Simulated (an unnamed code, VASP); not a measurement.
## ZnS in VASP and in the unnamed code

INCAR

```
PREC = Accurate
ENCUT = 600
EDIFF = 1E-7
ISMEAR = -1
SIGMA = 0.08
LREAL = False
LASPH = True
NELM = 100
ALGO = Normal
ISIF = 3
LWAVE = False
LCHARG = False
GGA = PE
IBRION = 2
NSW = 60
EDIFFG = -0.005
```

The input KPOINTS:

```
Automatic mesh
0
Gamma
  15 15 15
```

The input POSCAR:

```
ZnS
1.0
    0.0000000000      2.3257586486      2.3257586486
    2.3257586486      0.0000000000      2.3257586486
    2.3257586486      2.3257586486      0.0000000000
Zn S
1 1
Direct
    0.0000000000      0.0000000000      0.0000000000
    0.5000000000      0.5000000000      0.5000000000
```

Input for the unnamed code:

```yaml
crystal:
  lattice:
    - [0.0, 2.3257586486, 2.3257586486]
    - [2.3257586486, 0.0, 2.3257586486]
    - [2.3257586486, 2.3257586486, 0.0]
  atoms:
    - { symbol: Zn, position: [0.0, 0.0, 0.0] }
    - { symbol: S, position: [0.5, 0.5, 0.5] }
kpoints:
  mp_grid: { grid: [15, 15, 15] }
scf:
  occupations: { method: fermi_dirac, width: 0.08 }
hamiltonian:
  xc: pbe
  pseudopotentials: { kind: paw }
output:
  forces: true
  stress: true
relax:
  f_tol: 0.005
  max_steps: 40
  cell: {}
```

Alike in both runs: task relaxation of cell and atoms; functional PBE; k mesh 15 × 15 × 15; occupations fermi-dirac, width 0.08 eV; no spin polarisation.

```csv
,VASP,unnamed code
version,VASP 6.6.1,unnamed code
potentials or method,"VASP PAW PBE potentials, release 64 (Zn, S)","PAW with the unnamed code's default frozen-core files, scalar-relativistic"
plane-wave cutoff (eV),600,420
valence electrons in the cell,18,18
```

VASP gave:

* relaxed volume (Å³/atom): 16.64
* relaxed length of the cell vector where the two differ most in proportion (Å): 3.610

Question: Estimate the unnamed code's values.

Answer: Relaxed volume (Å³/atom): 16.62; relaxed length of the cell vector where the two differ most in proportion (Å): 3.609.

Noted on VASP's run: the volume moved by over 15 %.

Run times:

- unnamed code: 9.7 s of wall time on 1 thread of an Intel Xeon 6975P-C (Granite Rapids), started by `dft run input.yaml --threads 1 --pin off --max-ram 3584MiB --backend cpu --events-out ev --progress --plain --runs-dir out`.

Each time is that of a single run on a host shared with other jobs, which can slow it. The unnamed code's time covers its whole relaxation, of 8 steps. The unnamed code was a development build.
